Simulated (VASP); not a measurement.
# CaO (Fm-3m) in VASP: G0W0 quasiparticle levels with PBE

Aim: the G0W0 quasiparticle levels of CaO with PBE.

Program: VASP 6.6.1. These are calculated values, not measurements. Logs are shortened: lines on timing, memory, paths and dates and some standing lists are left out, and cuts for length are marked.

## 1. The cell of the first run

The structure is cubic, space group Fm-3m (No. 225). Conventional cell: a = 4.795 Å, b = 4.795 Å, c = 4.795 Å, α = 90.00°, β = 90.00°, γ = 90.00°. Ca (site symmetry m-3m) has 6 O at 2.40 Å within 3.2 Å. Within 3.2 Å of O (site symmetry m-3m) lie 6 Ca at 2.40 Å.

## 2. G0W0 quasiparticle levels, PBE

POSCAR

```
CaO
1.0
    0.0000000000      2.3975473918      2.3975473918
    2.3975473918      0.0000000000      2.3975473918
    2.3975473918      2.3975473918      0.0000000000
Ca O
1 1
Direct
    0.0000000000      0.0000000000      0.0000000000
    0.5000000000      0.5000000000      0.5000000000
```

INCAR.step1

```
SYSTEM = CaO
PREC     = Accurate       ! precision mode
ENCUT    = 500            ! plane-wave cutoff, eV
EDIFF    = 1E-8           ! SCF threshold, eV
ISMEAR   = 0              ! smearing method
SIGMA    = 0.01           ! smearing width, eV
LREAL    = .FALSE.        ! projectors in reciprocal space
LASPH    = .TRUE.         ! aspherical terms in the spheres
NELM     = 60             ! most SCF steps
ALGO     = Normal         ! electronic algorithm
LWAVE    = .TRUE.         ! write WAVECAR
LCHARG   = .FALSE.        ! write CHGCAR
GGA      = PE             ! functional
```

INCAR.step2

```
SYSTEM = CaO
PREC     = Accurate       ! precision mode
ENCUT    = 500            ! plane-wave cutoff, eV
EDIFF    = 1E-8           ! SCF threshold, eV
ISMEAR   = 0              ! smearing method
SIGMA    = 0.01           ! smearing width, eV
LREAL    = .FALSE.        ! projectors in reciprocal space
LASPH    = .TRUE.         ! aspherical terms in the spheres
NELM     = 1              ! most SCF steps
ALGO     = Exact          ! electronic algorithm
LWAVE    = .TRUE.         ! write WAVECAR
LCHARG   = .FALSE.        ! write CHGCAR
GGA      = PE             ! functional
NBANDS   = 44             ! bands
LOPTICS  = .TRUE.         ! frequency-dependent dielectric function
ISTART   = 1
```

INCAR.step3

```
SYSTEM = CaO
PREC     = Accurate       ! precision mode
ENCUT    = 500            ! plane-wave cutoff, eV
EDIFF    = 1E-8           ! SCF threshold, eV
ISMEAR   = 0              ! smearing method
SIGMA    = 0.01           ! smearing width, eV
LREAL    = .FALSE.        ! projectors in reciprocal space
LASPH    = .TRUE.         ! aspherical terms in the spheres
ALGO     = EVGW0          ! electronic algorithm
LWAVE    = .FALSE.        ! write WAVECAR
LCHARG   = .FALSE.        ! write CHGCAR
GGA      = PE             ! functional
NELMGW   = 1            
NBANDS   = 44             ! bands
ENCUTGW  = 150.0          ! cutoff of the response function
NOMEGA   = 96             ! frequency points
PRECFOCK = Fast         
ISTART   = 1            
NBANDSGW = 16           
OMEGAMAX = 30
```

KPOINTS

```
regular mesh
0
G
  8 8 8
  0 0 0
```

Potentials or basis: VASP PAW PBE potentials, release 64 (Ca_sv_GW, O_GW).

Launch:

```console
> cat potpaw_PBE.64/Ca_sv_GW/POTCAR potpaw_PBE.64/O_GW/POTCAR > POTCAR
> cp INCAR.step1 INCAR
> mpirun -np 1 vasp_std > vasp.out
> cp INCAR.step2 INCAR
> mpirun -np 1 vasp_std > vasp.out
> cp INCAR.step3 INCAR
> mpirun -np 1 vasp_std > vasp.out
```

OUTCAR:

```text
SYSTEM = CaO
   PREC = Accurate
   ENCUT = 500
   EDIFF = 1E-8
   ISMEAR = 0
   LREAL = .FALSE.
   LASPH = .TRUE.
   GGA = PE
   NELMGW = 1
   ENCUTGW = 150.0
   PRECFOCK = Fast
   ISTART = 1

 ion  position               nearest neighbor table
   1  0.000  0.000  0.000-   2 2.40   2 2.40   2 2.40   2 2.40   2 2.40   2 2.40
   2  0.500  0.500  0.500-   1 2.40   1 2.40   1 2.40   1 2.40   1 2.40   1 2.40

  LATTYP: Found a face centered cubic cell.
 ALAT       =     4.7950947836

  Lattice vectors:

 A1 = (   0.0000000000,   2.3975473918,   2.3975473918)
 A2 = (   2.3975473918,   0.0000000000,   2.3975473918)
 A3 = (   2.3975473918,   2.3975473918,   0.0000000000)

Analysis of symmetry for initial positions (statically):
=====================================================================
 Subroutine PRICEL returns:
 Original cell was already a primitive cell.

 Routine SETGRP: Setting up the symmetry group for a
 face centered cubic supercell.

 Subroutine GETGRP returns: Found 48 space group operations
 (whereof 48 operations were pure point group operations)
 out of a pool of 48 trial point group operations.

The static configuration has the point symmetry O_h .

Analysis of symmetry for dynamics (positions and initial velocities):
=====================================================================
 Subroutine PRICEL returns:
 Original cell was already a primitive cell.

 Routine SETGRP: Setting up the symmetry group for a
 face centered cubic supercell.

 Subroutine GETGRP returns: Found 48 space group operations
 (whereof 48 operations were pure point group operations)
 out of a pool of 48 trial point group operations.

The dynamic configuration has the point symmetry O_h .

 Subroutine INISYM returns: Found 48 space group operations
 (whereof 48 operations are pure point group operations),
 and found     1 'primitive' translations

----------------------------------------------------------------------------------------

                                     Primitive cell

  volume of cell :      27.5633

  direct lattice vectors                    reciprocal lattice vectors
     0.000000000  2.397547392  2.397547392    -0.208546451  0.208546451  0.208546451
     2.397547392  0.000000000  2.397547392     0.208546451 -0.208546451  0.208546451
     2.397547392  2.397547392  0.000000000     0.208546451  0.208546451 -0.208546451

  length of vectors
     3.390644038  3.390644038  3.390644038     0.361213049  0.361213049  0.361213049

  position of ions in fractional coordinates (direct lattice)
     0.000000000  0.000000000  0.000000000
     0.500000000  0.500000000  0.500000000

  ion indices of the primitive-cell ions
   primitive index   ion index
                 1           1
                 2           2

----------------------------------------------------------------------------------------

 KPOINTS: regular mesh

Automatic generation of k-mesh.
 Grid dimensions read from file:
 generate k-points for:    8    8    8

 Generating k-lattice:

  Cartesian coordinates                     Fractional coordinates (reciprocal lattice)
    -0.026068306  0.026068306  0.026068306     0.125000000  0.000000000  0.000000000
     0.026068306 -0.026068306  0.026068306     0.000000000  0.125000000  0.000000000
     0.026068306  0.026068306 -0.026068306     0.000000000  0.000000000  0.125000000

  Length of vectors
     0.045151631  0.045151631  0.045151631

  Shift w.r.t. Gamma in fractional coordinates (k-lattice)
     0.000000000  0.000000000  0.000000000

 Subroutine IBZKPT returns following result:
 ===========================================

 Found     29 irreducible k-points:

 Following reciprocal coordinates:
            Coordinates               Weight
  0.000000  0.000000  0.000000      1.000000
  0.125000  0.000000  0.000000      8.000000
  0.250000  0.000000  0.000000      8.000000
  0.375000  0.000000  0.000000      8.000000
  0.500000  0.000000  0.000000      4.000000
  0.125000  0.125000  0.000000      6.000000
[... 16 lines left out ...]
  0.500000  0.250000  0.125000     48.000000
 -0.375000  0.250000  0.125000     24.000000
 [... further k-points ...]
   k-points           NKPTS =     29   k-points in BZ     NKDIM =    512   number of bands    NBANDS=     44
   number of dos      NEDOS =    301   number of ions     NIONS =      2
   total plane-waves  NPLWV =  21952
   dimension x,y,z NGX =    28 NGY =   28 NGZ =   28
   dimension x,y,z NGXF=    56 NGYF=   56 NGZF=   56
   ions per type =               1   1
   NGX,Y,Z   is equivalent  to a cutoff of  13.73, 13.73, 13.73 a.u.
   NGXF,Y,Z  is equivalent  to a cutoff of  27.46, 27.46, 27.46 a.u.
 SYSTEM =  CaO
   PREC   = accura    normal or accurate (medium, high low for compatibility)
   ISTART =      1    job   : 0-new  1-cont  2-samecut
   ICHARG =      0    charge: 1-file 2-atom 10-const
   ISPIN  =      1    spin polarized calculation?
   LNONCOLLINEAR =      F non collinear calculations
   LSORBIT =      F    spin-orbit coupling
   LASPH  =      T    aspherical Exc in radial PAW
   ENCUT  =  500.0 eV  36.75 Ry    6.06 a.u.   6.18  6.18  6.18*2*pi/ulx,y,z
   NELM   =     60;   NELMIN=  2; NELMDL=  0     # of ELM steps
   EDIFF  = 0.1E-07   stopping-criterion for ELM
   LREAL  =      F    real-space projection
   EDIFFG = 0.1E-06   stopping-criterion for IOM
   NSW    =      0    number of steps for IOM
   IBRION =     -1    ionic relax: 0-MD 1-quasi-New 2-CG
   NFREE  =      0    steps in history (QN), initial steepest desc. (CG)
   ISIF   =      0    stress and relaxation
   ISYM   =      3    0-nonsym 1-usesym 2-fastsym
   POTIM  = 0.5000    time-step for ionic-motion
   TEBEG  =    0.0;   TEEND  =   0.0 temperature during run
   PSTRESS=    0.0 pullay stress
   NELECT =      16.0000    total number of electrons
   NUPDOWN=      -1.0000    fix difference up-down
   EMIN   =  10.00;   EMAX   =-10.00  energy-range for DOS
   EFERMI =   0.00;   METHOD = LEGACY
   ISMEAR =     0;   SIGMA  =   0.01  broadening in eV -4-tet -1-fermi 0-gaus
   EFERMI_NEDOS =   21; number of points for ismear=-14 and -15
   IALGO  =     38    algorithm
   IMIX   =      4    mixing-type and parameters
     AMIX     =   0.40;   BMIX     =  1.00
     AMIX_MAG =   1.60;   BMIX_MAG =  1.00
  volume/ion in A,a.u.               =      13.78        93.00
  Fermi-wavevector in a.u.,A,eV,Ry     =   1.365644  2.580694 25.374656  1.864985
  Thomas-Fermi vector in A             =   2.491855
   LORBIT       =      0    0 simple, 1 ext, 2 COOP (PROOUT), +10 PAW based schemes
   GGA     = PE    functional components
   LHFCALC =     T    Hartree Fock is set to
   PRECFOCK=fast      Normal, Fast or Accurate (Low or Medium for compatibility)
   ENCUT4O =  -1.0   cutoff for four orbital integrals eV
   NKREDX  =     1    reduce k-point grid by
   NKREDY  =     1    reduce k-point grid by
   NKREDZ  =     1    reduce k-point grid by
   AEXX    =    1.0000 exact exchange contribution
   HFSCREEN=    0.0000 screening length (either q_TF or 0.3 A-1)
   HFSCREENC=   0.0000 screening length for correlation (either q_TF or 0.3 A-1)
   ENCUTFOCK=  -1.0 apply spherical cutoff to Coloumb kernel
   IVDW    =     0    specifies the selected vdW correction
   LEPSILON=     F    determine dielectric tensor
   LRPA    =     F    only Hartree local field effects (RPA)
   LRPAFORCE           =     F    calculate RPA forces
   ENCUTGW             = 150.0    cutoff for response function in eV
   ENCUTGWSOFT         = 120.0    soft cutoff for Coulomb kernel in GW response function in eV
   ENCUTLF             =  -1.0    cutoff for local field effects
   NELMGW              =     1    number of iterations in solving QP/BSE equation
   NELMHF              =     1    number of iterations in the inner HF iteration
   NKREDLFX            =     1    NKREDLFY  =   1   NKREDLFZ  =   1
 non-spin polarized calculation
 Gauss-broadening in eV      SIGMA  =   0.01
  energy-cutoff  :      500.00
  volume of cell :       27.56
 maximum number of plane-waves:       725
 NGX is ok and might be reduce to    28
  NGX = 16; NGY = 16; NGZ = 16
   NGX = 13   NGY = 13   NGZ = 13
 maximum number of plane-waves:       125

 QP shifts <psi_nk| G(iteration)W_0 |psi_nk>: iteration 1
 for sc-GW calculations column KS-energies equals QP-energies in previous step
 and V_xc(KS)=  KS-energies - (<T + V_ion + V_H > + <T+V_H+V_ion>^1  + <V_x>^1)

 k-point   1 :       0.0000    0.0000    0.0000
  band No.  KS-energies  QP-energies   sigma(KS)   V_xc(KS)     V^pw_x(r,r')   Z            occupation Imag(sigma)

      1     -32.9286     -34.3033     -22.8175     -20.6284     -34.4111       0.6280       2.0000       0.7413
      2     -13.6890     -15.8532     -23.0054     -20.1615     -28.1103       0.7610       2.0000       0.2109
      3     -13.6890     -15.8532     -23.0054     -20.1615     -28.1103       0.7610       2.0000       0.2109
      4     -13.6890     -15.8532     -23.0054     -20.1615     -28.1103       0.7610       2.0000       0.2109
      5     -10.8627     -12.3713     -21.6113     -19.2166     -30.6900       0.6299       2.0000       0.7356
      6       4.6728       4.0930     -19.9427     -19.1695     -24.4376       0.7498       2.0000       0.1065
[... 8 lines left out ...]
     15      19.7356      20.1697      -6.3152      -6.8041      -1.4473       0.8878       0.0000      -0.7373
     16      27.1979      30.1106     -10.5460     -14.3209      -5.1496       0.7716       0.0000      -0.7639

 k-point   2 :       0.1250    0.0000    0.0000
  band No.  KS-energies  QP-energies   sigma(KS)   V_xc(KS)     V^pw_x(r,r')   Z            occupation Imag(sigma)

      1     -32.9131     -34.2873     -22.8292     -20.6446     -34.4232       0.6290       2.0000       0.7399
      2     -13.9063     -15.9701     -22.6568     -19.8650     -28.1027       0.7392       2.0000       0.2567
      3     -13.6969     -15.8573     -22.9947     -20.1513     -28.0988       0.7598       2.0000       0.2074
      4     -13.6969     -15.8573     -22.9947     -20.1513     -28.0988       0.7598       2.0000       0.2074
      5     -10.6358     -12.2023     -21.9697     -19.5372     -30.7160       0.6440       2.0000       0.6998
      6       4.1406       3.4629     -18.9623     -18.0567     -23.2920       0.7483       2.0000       0.1097
[... 8 lines left out ...]
     15      20.3253      21.1869      -7.1817      -8.1826      -2.1855       0.8608       0.0000      -0.7465
     16      26.1998      28.7418      -9.7513     -12.6931      -4.5680       0.8641       0.0000      -0.9367

 k-point   3 :       0.2500    0.0000    0.0000
  band No.  KS-energies  QP-energies   sigma(KS)   V_xc(KS)     V^pw_x(r,r')   Z            occupation Imag(sigma)

      1     -32.8759     -34.2473     -22.8579     -20.6845     -34.4533       0.6310       2.0000       0.7360
      2     -14.3397     -16.2950     -22.0945     -19.3863     -28.0327       0.7220       2.0000       0.3290
      3     -13.7161     -15.8684     -22.9694     -20.1273     -28.0720       0.7573       2.0000       0.1989
      4     -13.7161     -15.8684     -22.9694     -20.1273     -28.0720       0.7573       2.0000       0.1989
      5     -10.1795     -11.8079     -22.5564     -20.0815     -30.8369       0.6580       2.0000       0.6498
      6       3.1405       2.2989     -17.7131     -16.5817     -22.0067       0.7440       2.0000       0.1265
[... 394 lines left out ...]
      1     -32.8190     -34.1949     -22.9043     -20.7461     -34.5003       0.6375       2.0000       0.7375
      2     -14.5356     -16.4768     -21.9067     -19.1990     -27.9198       0.7169       2.0000       0.3491
      3     -13.9168     -16.0797     -22.7506     -19.8776     -27.8998       0.7528       2.0000       0.2366
      4     -13.7906     -15.9369     -22.8833     -20.0347     -28.0055       0.7535       2.0000       0.2015
      5      -9.9911     -11.6000     -22.7755     -20.2963     -30.9828       0.6490       2.0000       0.6141
      6       2.6724       1.7573     -17.5066     -16.2683     -21.9373       0.7390       2.0000       0.1395
[... 8 lines left out ...]
     15      19.5714      21.2682     -10.9013     -13.0678      -5.7580       0.7832       0.0000      -0.4290
     16      20.8068      22.4213     -10.1561     -12.1771      -5.0116       0.7989       0.0000      -0.5224

 k-point  24 :      -0.3750    0.2500    0.1250
  band No.  KS-energies  QP-energies   sigma(KS)   V_xc(KS)     V^pw_x(r,r')   Z            occupation Imag(sigma)

      1     -32.8066     -34.1850     -22.9142     -20.7597     -34.5107       0.6398       2.0000       0.7372
      2     -14.5990     -16.5346     -21.8504     -19.1441     -27.8920       0.7152       2.0000       0.3582
      3     -13.9322     -16.0910     -22.7275     -19.8536     -27.8764       0.7512       2.0000       0.2326
      4     -13.8164     -15.9593     -22.8549     -20.0047     -27.9906       0.7518       2.0000       0.2065
      5      -9.9356     -11.5450     -22.8345     -20.3506     -31.0111       0.6479       2.0000       0.6103
      6       2.6205       1.6906     -17.3768     -16.1183     -21.7750       0.7389       2.0000       0.1399
[... 8 lines left out ...]
     15      18.6489      20.4905     -11.8577     -14.2410      -6.7303       0.7727       0.0000      -0.3651
     16      20.5207      22.0696     -10.0807     -12.0131      -5.0180       0.8016       0.0000      -0.4802

 [... further k-points ...]
```

It took 29 min on 1 thread of Intel Xeon 8259CL, shared host; peak memory 0.7 GiB.

Results:

```yaml
Quasiparticle_gap: 5.80 eV
Least_direct_quasiparticle_gap: 6.24 eV
Band_gap_of_the_starting_levels_on_the_mesh: 3.66 eV
Least_direct_gap_of_the_starting_levels_on_the_mesh: 4.03 eV
```

Caveat: bands, screening cutoff and mesh are small and nothing is extrapolated, so the quasiparticle values aren't converged.
